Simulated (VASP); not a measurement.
Be2S: single point with PBE

Be2S:

```
CELL_PARAMETERS angstrom
3.08894 0.00000 0.00000
0.00000 3.08894 0.00000
0.00000 0.00000 7.69762
ATOMIC_POSITIONS crystal
Be 0.50000 0.50000 0.00000
Be 0.00000 0.50000 0.23542
Be 0.00000 0.00000 0.00000
Be 0.50000 0.00000 0.76458
S 0.50000 0.00000 0.30155
S 0.00000 0.50000 0.69845
```

```json
{"Program": "VASP 6.6.1", "Task": "single point", "Functional": "PBE", "Potentials or basis": "VASP PAW PBE potentials, release 64 (Be, S)", "Cutoff": "600 eV", "k mesh": "5 × 5 × 3", "Occupations": "gaussian, width 0.2 eV", "Spin": "no spin polarisation"}
```

```json
{
  "Pressure": "0.0 GPa",
  "Largest force": "0.036 eV/Å",
  "Band gap on the k mesh": "zero (bands 10 and 11 overlap by 1.49 eV)"
}
```

Forces on the atoms (eV/Å):
```
Be   0.000  0.000  0.000
Be   0.000  0.000 -0.001
Be   0.000  0.000  0.000
Be   0.000  0.000  0.001
S    0.000  0.000 -0.036
S    0.000  0.000  0.036
```

Stress tensor (GPa, compression positive):
```
-0.05  0.00  0.00
 0.00 -0.05  0.00
 0.00  0.00  0.08
```

Levels at points of the mesh, in eV from the Fermi level:
```csv
k point,band 7,band 8,band 9,band 10,band 11,band 12,band 13,band 14
"(0.00, 0.00, 0.00)",-2.62,-2.26,-2.26,1.54,1.97,1.97,3.23,3.90
```

Wall time 26 s on 1 thread of Intel Xeon 8481C, on a shared host, peak memory 0.21 GiB.

Caveat: the k points lie up to 0.41 Å⁻¹ apart, too coarse for converged energies and pressures of a metal.
